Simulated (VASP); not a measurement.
# KPb26Se27 (a cell with a defect) in VASP: electric field gradients with PBE

Aim: the electric field gradients of KPb26Se27 (a cell with a defect) with PBE.

All numbers are computed with VASP 6.6.1; they aren't measurements. Logs are shortened: lines on timing, memory, paths and dates and some standing lists are left out, and cuts for length are marked.

## 1. The cell of the first run

The cell holds a defect, 54 atoms: a = 12.985 Å, b = 12.985 Å, c = 12.985 Å, α = 60.00°, β = 60.00°, γ = 60.00°.

## 2. Electric field gradients, PBE

Input file INCAR:

```
PREC = Accurate
ENCUT = 400
EDIFF = 1E-8
ISMEAR = -1
SIGMA = 0.01
LREAL = F
LASPH = T
NELM = 120
ALGO = Normal
ISIF = 2
LWAVE = F
LCHARG = F
GGA = PE
LEFG = T
NELECT = 536.0
ISYM = 0
NBANDS = 300
GGA_COMPAT = F
LUSENCCL = F
```

Input file KPOINTS:

```
Automatic mesh
0
Gamma
  2 2 2
```

Input file POSCAR:

```
KPb26Se27
1.0
    0.0000000000      9.1819500000      9.1819500000
    9.1819500000      0.0000000000      9.1819500000
    9.1819500000      9.1819500000      0.0000000000
K Pb Se
1 26 27
Direct
    0.0000000000      0.0000000000      0.0000000000
    0.0000000000      0.0000000000      0.3333333333
    0.0000000000      0.0000000000      0.6666666667
    0.0000000000      0.3333333333      0.0000000000
    0.0000000000      0.3333333333      0.3333333333
    0.0000000000      0.3333333333      0.6666666667
    0.0000000000      0.6666666667      0.0000000000
    0.0000000000      0.6666666667      0.3333333333
    0.0000000000      0.6666666667      0.6666666667
    0.3333333333      0.0000000000      0.0000000000
    0.3333333333      0.0000000000      0.3333333333
    0.3333333333      0.0000000000      0.6666666667
    0.3333333333      0.3333333333      0.0000000000
    0.3333333333      0.3333333333      0.3333333333
    0.3333333333      0.3333333333      0.6666666667
    0.3333333333      0.6666666667      0.0000000000
    0.3333333333      0.6666666667      0.3333333333
    0.3333333333      0.6666666667      0.6666666667
    0.6666666667      0.0000000000      0.0000000000
    0.6666666667      0.0000000000      0.3333333333
    0.6666666667      0.0000000000      0.6666666667
    0.6666666667      0.3333333333      0.0000000000
    0.6666666667      0.3333333333      0.3333333333
    0.6666666667      0.3333333333      0.6666666667
    0.6666666667      0.6666666667      0.0000000000
    0.6666666667      0.6666666667      0.3333333333
    0.6666666667      0.6666666667      0.6666666667
    0.1666666667      0.1666666667      0.1666666667
    0.1666666667      0.1666666667      0.5000000000
    0.1666666667      0.1666666667      0.8333333333
    0.1666666667      0.5000000000      0.1666666667
    0.1666666667      0.5000000000      0.5000000000
    0.1666666667      0.5000000000      0.8333333333
    0.1666666667      0.8333333333      0.1666666667
    0.1666666667      0.8333333333      0.5000000000
    0.1666666667      0.8333333333      0.8333333333
    0.5000000000      0.1666666667      0.1666666667
    0.5000000000      0.1666666667      0.5000000000
    0.5000000000      0.1666666667      0.8333333333
    0.5000000000      0.5000000000      0.1666666667
    0.5000000000      0.5000000000      0.5000000000
    0.5000000000      0.5000000000      0.8333333333
    0.5000000000      0.8333333333      0.1666666667
    0.5000000000      0.8333333333      0.5000000000
    0.5000000000      0.8333333333      0.8333333333
    0.8333333333      0.1666666667      0.1666666667
    0.8333333333      0.1666666667      0.5000000000
    0.8333333333      0.1666666667      0.8333333333
    0.8333333333      0.5000000000      0.1666666667
    0.8333333333      0.5000000000      0.5000000000
    0.8333333333      0.5000000000      0.8333333333
    0.8333333333      0.8333333333      0.1666666667
    0.8333333333      0.8333333333      0.5000000000
    0.8333333333      0.8333333333      0.8333333333
```

Potentials or basis: VASP PAW PBE potentials, release 64 (K_sv, Pb_d, Se).

Command:

```console
> cat potpaw_PBE.64/K_sv/POTCAR potpaw_PBE.64/Pb_d/POTCAR potpaw_PBE.64/Se/POTCAR > POTCAR
> mpirun -np 1 vasp_std > vasp.out
```

OUTCAR:

```text
PREC = Accurate
   ENCUT = 400
   EDIFF = 1E-8
   ISMEAR = -1
   LREAL = F
   LASPH = T
   NELM = 120
   ISIF = 2
   GGA = PE
   NELECT = 536.0
   ISYM = 0

 ion  position               nearest neighbor table
   1  0.000  0.000  0.000-  30 3.06  34 3.06  36 3.06  46 3.06  48 3.06  52 3.06
   2  0.000  0.000  0.333-  34 3.06  46 3.06  35 3.06  28 3.06  47 3.06  53 3.06
   3  0.000  0.000  0.667-  36 3.06  48 3.06  29 3.06  47 3.06  35 3.06  54 3.06
   4  0.000  0.333  0.000-  30 3.06  46 3.06  33 3.06  28 3.06  49 3.06  51 3.06
   5  0.000  0.333  0.333-  28 3.06  47 3.06  49 3.06  29 3.06  31 3.06  50 3.06
   6  0.000  0.333  0.667-  29 3.06  30 3.06  48 3.06  51 3.06  50 3.06  32 3.06
[... 46 lines left out ...]
  53  0.833  0.833  0.500-  27 3.06  20 3.06   8 3.06   2 3.06  21 3.06   9 3.06
  54  0.833  0.833  0.833-   9 3.06  21 3.06  25 3.06  19 3.06   7 3.06   3 3.06

IMPORTANT INFORMATION: All symmetrisations will be switched off!
NOSYMM: (Re-)initialisation of all symmetry stuff for point group C_1.

----------------------------------------------------------------------------------------

                                     Primitive cell

  volume of cell :    1548.2275

  direct lattice vectors                    reciprocal lattice vectors
     0.000000000  9.181950000  9.181950000    -0.054454664  0.054454664  0.054454664
     9.181950000  0.000000000  9.181950000     0.054454664 -0.054454664  0.054454664
     9.181950000  9.181950000  0.000000000     0.054454664  0.054454664 -0.054454664

  length of vectors
    12.985238219 12.985238219 12.985238219     0.094318244  0.094318244  0.094318244

  position of ions in fractional coordinates (direct lattice)
     0.000000000  0.000000000  0.000000000
     0.000000000  0.000000000  0.333333333
     0.000000000  0.000000000  0.666666667
     0.000000000  0.333333333  0.000000000
     0.000000000  0.333333333  0.333333333
     0.000000000  0.333333333  0.666666667
[... 46 lines left out ...]
     0.833333333  0.833333333  0.500000000
     0.833333333  0.833333333  0.833333333

  ion indices of the primitive-cell ions
   primitive index   ion index
                 1           1
                 2           2
                 3           3
                 4           4
                 5           5
                 6           6
[... 46 lines left out ...]
                53          53
                54          54

----------------------------------------------------------------------------------------

 KPOINTS: Automatic mesh

Automatic generation of k-mesh.
 Grid dimensions read from file:
 generate k-points for:    2    2    2

 Generating k-lattice:

  Cartesian coordinates                     Fractional coordinates (reciprocal lattice)
    -0.027227332  0.027227332  0.027227332     0.500000000  0.000000000  0.000000000
     0.027227332 -0.027227332  0.027227332     0.000000000  0.500000000  0.000000000
     0.027227332  0.027227332 -0.027227332     0.000000000  0.000000000  0.500000000

  Length of vectors
     0.047159122  0.047159122  0.047159122

  Shift w.r.t. Gamma in fractional coordinates (k-lattice)
     0.000000000  0.000000000  0.000000000

 Subroutine IBZKPT returns following result:
 ===========================================

 Found      8 irreducible k-points:

 Following reciprocal coordinates:
            Coordinates               Weight
  0.000000  0.000000  0.000000      1.000000
  0.500000  0.000000  0.000000      1.000000
  0.000000  0.500000  0.000000      1.000000
  0.000000  0.000000  0.500000      1.000000
  0.500000  0.500000  0.500000      1.000000
  0.500000  0.500000  0.000000      1.000000
  0.000000  0.500000  0.500000      1.000000
  0.500000  0.000000  0.500000      1.000000
   k-points           NKPTS =      8   k-points in BZ     NKDIM =      8   number of bands    NBANDS=    300
[... 23 lines left out ...]
   ISIF   =      2    stress and relaxation
   ISYM   =      0    0-nonsym 1-usesym 2-fastsym
   POTIM  = 0.5000    time-step for ionic-motion
   TEBEG  =    0.0;   TEEND  =   0.0 temperature during run
   PSTRESS=    0.0 pullay stress
   NELECT =     536.0000    total number of electrons
   NUPDOWN=      -1.0000    fix difference up-down
   EMIN   =  10.00;   EMAX   =-10.00  energy-range for DOS
   EFERMI =   0.00;   METHOD = LEGACY
   ISMEAR =    -1;   SIGMA  =   0.01  broadening in eV -4-tet -1-fermi 0-gaus
   EFERMI_NEDOS =   21; number of points for ismear=-14 and -15
   IALGO  =     38    algorithm
   IMIX   =      4    mixing-type and parameters
     AMIX     =   0.40;   BMIX     =  1.00
     AMIX_MAG =   1.60;   BMIX_MAG =  1.00
  volume/ion in A,a.u.               =      28.67       193.48
  Fermi-wavevector in a.u.,A,eV,Ry     =   1.149524  2.172286 17.978823  1.321406
  Thomas-Fermi vector in A             =   2.286193
   LORBIT       =      0    0 simple, 1 ext, 2 COOP (PROOUT), +10 PAW based schemes
   GGA     = PE    functional components
   LHFCALC =     F    Hartree Fock is set to
   AEXX    =    0.0000 exact exchange contribution
   IVDW    =     0    specifies the selected vdW correction
   LEPSILON=     F    determine dielectric tensor
   LRPA    =     F    only Hartree local field effects (RPA)
 non-spin polarized calculation
  energy-cutoff  :      400.00
  volume of cell :     1548.23
 maximum number of plane-waves:     28228
 NGX is ok and might be reduce to    90

 number of electron     535.9999818 magnetization

 Free energy of the ion-electron system (eV)
  ---------------------------------------------------
  ext. energy  EPLUGINS =         0.00000000
  ---------------------------------------------------
  free energy    TOTEN  =      -214.15263106 eV

  energy without entropy =     -214.15263106  energy(sigma->0) =     -214.15263106

 E-fermi :   5.0782     XC(G=0):  -9.5047

 val. band max:        4.8686978343   @ k =   0.5000   0.5000   0.5000
 cond. band min:       5.2887783157   @ k =   0.5000   0.0000   0.0000
 fundamental gap:      0.4200804814
 Fermi energy:         5.0781513976

 k-point     1 :       0.0000    0.0000    0.0000
  band No.  band energies     occupation
      1     -24.3707      2.00000
      2     -12.0341      2.00000
      3     -12.0341      2.00000
      4     -12.0341      2.00000
      5     -12.0317      2.00000
      6     -12.0317      2.00000
[... 2253 lines left out ...]
    279       6.8926      0.00000
    280       6.8926      0.00000
 [bands above 280 left out]

------------------------ aborting loop because EDIFF is reached ----------------------------------------

  FORCE on cell =-STRESS in cart. coord.  units (eV):
  Direction    XX          YY          ZZ          XY          YZ          ZX
  --------------------------------------------------------------------------------------
  -------------------------------------------------------------------------------------
  Total       33.3840336     33.3840397     33.3840370      0.0001110      0.0001261      0.0001204
  in kB       34.5473409     34.5473472     34.5473444      0.0001149      0.0001305      0.0001246
  external PRESSURE =      34.5473441 kB  Pullay stress =       0.0000000 kB

 VOLUME and BASIS-vectors are now :
 -----------------------------------------------------------------------------
  energy-cutoff  :      400.00
  volume of cell :     1548.23
      direct lattice vectors                 reciprocal lattice vectors
     0.000000000  9.181950000  9.181950000    -0.054454664  0.054454664  0.054454664
     9.181950000  0.000000000  9.181950000     0.054454664 -0.054454664  0.054454664
     9.181950000  9.181950000  0.000000000     0.054454664  0.054454664 -0.054454664

 POSITION                                       TOTAL-FORCE (eV/Angst)
 -----------------------------------------------------------------------------------
      0.00000      0.00000      0.00000         0.000000     -0.000000     -0.000000
      3.06065      3.06065      0.00000        -0.119051     -0.119052     -0.000000
      6.12130      6.12130      0.00000         0.119051      0.119052      0.000001
      3.06065      0.00000      3.06065        -0.119052     -0.000000     -0.119052
      6.12130      3.06065      3.06065         0.019161     -0.019162     -0.019161
      9.18195      6.12130      3.06065         0.000001      0.119055     -0.119055
[... 46 lines left out ...]
     12.24260     12.24260     15.30325         0.025379      0.025378     -0.025378
     15.30325     15.30325     15.30325        -0.025378     -0.025378     -0.025379
 -----------------------------------------------------------------------------------
    total drift:                                0.000000     -0.000003     -0.000000

  FREE ENERGIE OF THE ION-ELECTRON SYSTEM (eV)
  ---------------------------------------------------
  free  energy   TOTEN  =      -214.1526310574 eV

  energy  without entropy=     -214.1526310570  energy(sigma->0) =     -214.15263106

 Electric field gradients (V/A^2)
---------------------------------------------------------------------
 ion       V_xx      V_yy      V_zz      V_xy      V_xz      V_yz
---------------------------------------------------------------------
   1       0.000    -0.000    -0.000    -0.000    -0.000    -0.000
   2      -9.283    -9.283    18.567     2.628    -0.001    -0.001
   3      -9.283    -9.283    18.567     2.628    -0.001    -0.001
   4      -9.283    18.567    -9.283    -0.001     2.628    -0.001
   5       0.000    -0.000    -0.000     0.153     0.153    -0.154
   6      18.567    -9.283    -9.283    -0.001    -0.001    -2.629
[... 46 lines left out ...]
  53      -0.000     0.000    -0.000    -0.364     0.364     0.364
  54       0.000    -0.000    -0.000    -0.364    -0.364    -0.364
---------------------------------------------------------------------

 Electric field gradients after diagonalization (V/A^2)
 (convention: |V_zz| > |V_xx| > |V_yy|)
----------------------------------------------------------------------
 ion       V_xx      V_yy      V_zz     asymmetry (V_yy - V_xx)/ V_zz
----------------------------------------------------------------------
   1       0.000     0.000    -0.001       0.004
   2     -11.911    -6.655    18.567       0.283
   3     -11.911    -6.655    18.567       0.283
   4     -11.911    -6.655    18.567       0.283
   5       0.154     0.152    -0.307       0.007
   6     -11.912    -6.654    18.567       0.283
[... 46 lines left out ...]
  53       0.364     0.364    -0.728       0.001
  54       0.365     0.364    -0.729       0.000
----------------------------------------------------------------------

           NMR quadrupolar parameters

 Cq : quadrupolar parameter    Cq=e*Q*V_zz/h
 eta: asymmetry parameters     (V_yy - V_xx)/ V_zz
 Q  : nuclear electric quadrupole moment in mb (millibarn)
----------------------------------------------------------------------
 ion       Cq(MHz)       eta       Q (mb)
----------------------------------------------------------------------
   1      -0.000       0.004       1.000
   2       0.045       0.283       1.000
   3       0.045       0.283       1.000
   4       0.045       0.283       1.000
   5      -0.001       0.007       1.000
   6       0.045       0.283       1.000
[... 46 lines left out ...]
  53      -0.002       0.001       1.000
  54      -0.002       0.000       1.000
----------------------------------------------------------------------
```

Run time: 8.3 min. Hardware: 1 × NVIDIA H100 80GB with 1 thread of AMD EPYC 7R13 (Zen 3), shared host; peak memory 2.9 GiB.

What came out:

```yaml
Free_energy: -214.1526 eV
Largest_force: 0.446 eV/Å
Largest_electric_field_gradient_by_atom: K -0.0; Pb +18.6, -0.3, -29.9 (each value once); Se -0.7, -100.9, +8.9, +0.0 (each value once) V/Å²
```

Forces on the atoms (eV/Å):
```
K    0.000  0.000  0.000
Pb  -0.119 -0.119  0.000
Pb   0.119  0.119  0.000
Pb  -0.119  0.000 -0.119
Pb   0.019 -0.019 -0.019
Pb   0.000  0.119 -0.119
Pb   0.119  0.000  0.119
Pb   0.000 -0.119  0.119
Pb  -0.019  0.019  0.019
Pb   0.000 -0.119 -0.119
Pb  -0.019  0.019 -0.019
Pb   0.119  0.000 -0.119
Pb  -0.019 -0.019  0.019
Pb   0.019  0.019  0.019
Pb   0.000  0.000 -0.117
Pb   0.119 -0.119  0.000
Pb   0.000 -0.117  0.000
Pb   0.117  0.000  0.000
Pb   0.000  0.119  0.119
Pb  -0.119  0.000  0.119
Pb   0.019 -0.019  0.019
Pb  -0.119  0.119  0.000
Pb  -0.117  0.000  0.000
Pb   0.000  0.117  0.000
Pb   0.019  0.019 -0.019
Pb   0.000  0.000  0.117
Pb  -0.019 -0.019 -0.019
Se   0.025  0.025  0.025
Se  -0.025 -0.025  0.025
Se   0.000  0.000  0.446
Se  -0.025  0.025 -0.025
Se   0.000 -0.018 -0.018
Se   0.018  0.000 -0.018
Se   0.000  0.446  0.000
Se   0.018 -0.018  0.000
Se  -0.446  0.000  0.000
Se   0.025 -0.025 -0.025
Se  -0.018  0.000 -0.018
Se   0.000  0.018 -0.018
Se  -0.018 -0.018  0.000
Se   0.000  0.000  0.000
Se   0.018  0.018  0.000
Se   0.000 -0.018  0.018
Se   0.018  0.000  0.018
Se  -0.025  0.025  0.025
Se   0.446  0.000  0.000
Se  -0.018  0.018  0.000
Se   0.000 -0.446  0.000
Se  -0.018  0.000  0.018
Se   0.000  0.018  0.018
Se   0.025 -0.025  0.025
Se   0.000  0.000 -0.446
Se   0.025  0.025 -0.025
Se  -0.025 -0.025 -0.025
```

Levels at points of the mesh, in eV from the Fermi level:
```
           k point  band 266  band 267  band 268  band 269  band 270  band 271
(0.00, 0.00, 0.00)     -0.65     -0.65     -0.65      0.91      1.16      1.17
(0.50, 0.00, 0.00)     -0.80     -0.69     -0.21      0.21      0.96      0.99
(0.00, 0.50, 0.00)     -0.80     -0.69     -0.21      0.21      0.96      0.99
(0.00, 0.00, 0.50)     -0.80     -0.69     -0.21      0.21      0.96      0.99
(0.50, 0.50, 0.50)     -0.80     -0.69     -0.21      0.21      0.96      0.99
(0.50, 0.50, 0.00)     -0.73     -0.65     -0.65      1.35      1.37      1.45
(0.00, 0.50, 0.50)     -0.73     -0.65     -0.65      1.35      1.37      1.45
(0.50, 0.00, 0.50)     -0.73     -0.65     -0.65      1.35      1.37      1.45
```

Electric field gradients, principal values (V/Å²):
| atom | least | middle | greatest (by size) |
| --- | --- | --- | --- |
| 1 K | 0.000 | 0.000 | -0.001 |
| 2 Pb | -6.655 | -11.911 | 18.567 |
| 3 Pb | -6.655 | -11.911 | 18.567 |
| 4 Pb | -6.655 | -11.911 | 18.567 |
| 5 Pb | 0.152 | 0.154 | -0.307 |
| 6 Pb | -6.654 | -11.912 | 18.567 |
| 7 Pb | -6.655 | -11.911 | 18.567 |
| 8 Pb | -6.654 | -11.912 | 18.567 |
| 9 Pb | 0.152 | 0.154 | -0.307 |
| 10 Pb | -6.655 | -11.911 | 18.567 |
| 11 Pb | 0.152 | 0.154 | -0.307 |
| 12 Pb | -6.654 | -11.912 | 18.567 |
| 13 Pb | 0.152 | 0.154 | -0.307 |
| 14 Pb | 0.154 | 0.154 | -0.309 |
| 15 Pb | 14.972 | 14.974 | -29.946 |
| 16 Pb | -6.654 | -11.912 | 18.567 |
| 17 Pb | 14.972 | 14.974 | -29.946 |
| 18 Pb | 14.972 | 14.974 | -29.946 |
| 19 Pb | -6.655 | -11.911 | 18.567 |
| 20 Pb | -6.654 | -11.912 | 18.567 |
| 21 Pb | 0.152 | 0.154 | -0.307 |
| 22 Pb | -6.654 | -11.912 | 18.567 |
| 23 Pb | 14.972 | 14.974 | -29.946 |
| 24 Pb | 14.972 | 14.974 | -29.946 |
| 25 Pb | 0.152 | 0.154 | -0.307 |
| 26 Pb | 14.972 | 14.974 | -29.946 |
| 27 Pb | 0.154 | 0.154 | -0.309 |
| 28 Se | 0.364 | 0.364 | -0.729 |
| 29 Se | 0.364 | 0.364 | -0.728 |
| 30 Se | 50.474 | 50.475 | -100.949 |
| 31 Se | 0.364 | 0.365 | -0.728 |
| 32 Se | -3.692 | -5.217 | 8.909 |
| 33 Se | -3.691 | -5.218 | 8.909 |
| 34 Se | 50.474 | 50.475 | -100.949 |
| 35 Se | -3.691 | -5.218 | 8.909 |
| 36 Se | 50.474 | 50.474 | -100.948 |
| 37 Se | 0.364 | 0.364 | -0.728 |
| 38 Se | -3.692 | -5.217 | 8.909 |
| 39 Se | -3.691 | -5.218 | 8.909 |
| 40 Se | -3.692 | -5.217 | 8.909 |
| 41 Se | 0.000 | 0.000 | 0.000 |
| 42 Se | -3.692 | -5.217 | 8.909 |
| 43 Se | -3.691 | -5.218 | 8.909 |
| 44 Se | -3.692 | -5.217 | 8.909 |
| 45 Se | 0.364 | 0.364 | -0.728 |
| 46 Se | 50.474 | 50.474 | -100.948 |
| 47 Se | -3.691 | -5.218 | 8.909 |
| 48 Se | 50.474 | 50.475 | -100.949 |
| 49 Se | -3.691 | -5.218 | 8.909 |
| 50 Se | -3.692 | -5.217 | 8.909 |
| 51 Se | 0.364 | 0.364 | -0.728 |
| 52 Se | 50.474 | 50.475 | -100.949 |
| 53 Se | 0.364 | 0.364 | -0.728 |
| 54 Se | 0.364 | 0.365 | -0.729 |

Caveat: the cell carries a net charge on a neutralising background, which shifts energy and pressure; the cell is charged against a uniform background, so pressure and absolute levels hang on convention; without QUAD_EFG the Cq values of the log hold for a quadrupole moment of 1 mb, not for the nuclei; spin-orbit coupling is left out, which moves the levels of the heavy elements.
